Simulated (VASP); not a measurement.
Write the native input for VASP 6.6.1 that does the following.

| Item | Value |
| --- | --- |
| Task | single point |
| Functional | PBEsol |
| Potentials or basis | VASP PAW PBE potentials, release 64 (Mg, Se) |
| Cutoff | 600 eV |
| k mesh | 4 × 4 × 4 |
| Occupations | gaussian, width 0.01 eV |
| Spin | no spin polarisation |
| Dipole correction | no |
| Further INCAR settings | ALGO = Normal; EDIFF = 1e-06; NBANDS = 11 |

The structure of MgSe (gw) lies in POSCAR:

```
MgSe
1.0
    0.0296760116      2.9685219991      2.9388459875
    2.9685219991      0.0296760116      2.9388459875
    2.9981980107      2.9981980107      0.0000000000
Mg Se
1 1
Direct
    0.0020304890      0.0020304890     -0.0020304890
    0.2479695110      0.2479695110      0.2520304890
```

One way to write it, as run:

INCAR

```
PREC = Accurate ; ENCUT = 600
EDIFF = 1E-6 ; ISMEAR = 0
SIGMA = 0.01 ; LREAL = F
LASPH = T ; NELM = 120
ALGO = Normal ; ISIF = 2
LWAVE = F ; LCHARG = F
GGA = PS ; NBANDS = 11
GGA_COMPAT = F
```

KPOINTS

```
Automatic mesh
0
Gamma
  4 4 4
```

Potentials or basis: VASP PAW PBE potentials, release 64 (Mg, Se).

Launch:

```console
$ cat potpaw_PBE.64/Mg/POTCAR potpaw_PBE.64/Se/POTCAR > POTCAR
$ mpirun -np 1 vasp_std > vasp.out
```

It gave:

* Pressure: 0.6 GPa
* Band gap on the k mesh: 2.50 eV, direct

Caveat: the k points lie up to 0.46 Å⁻¹ apart; the PAW data sets were made with another functional, which shifts forces and pressure a little.

It took 9.1 s on 1 thread of Intel(R) Xeon(R) Platinum 8488C (Sapphire Rapids) (shared host), peak memory 0.2 GiB.
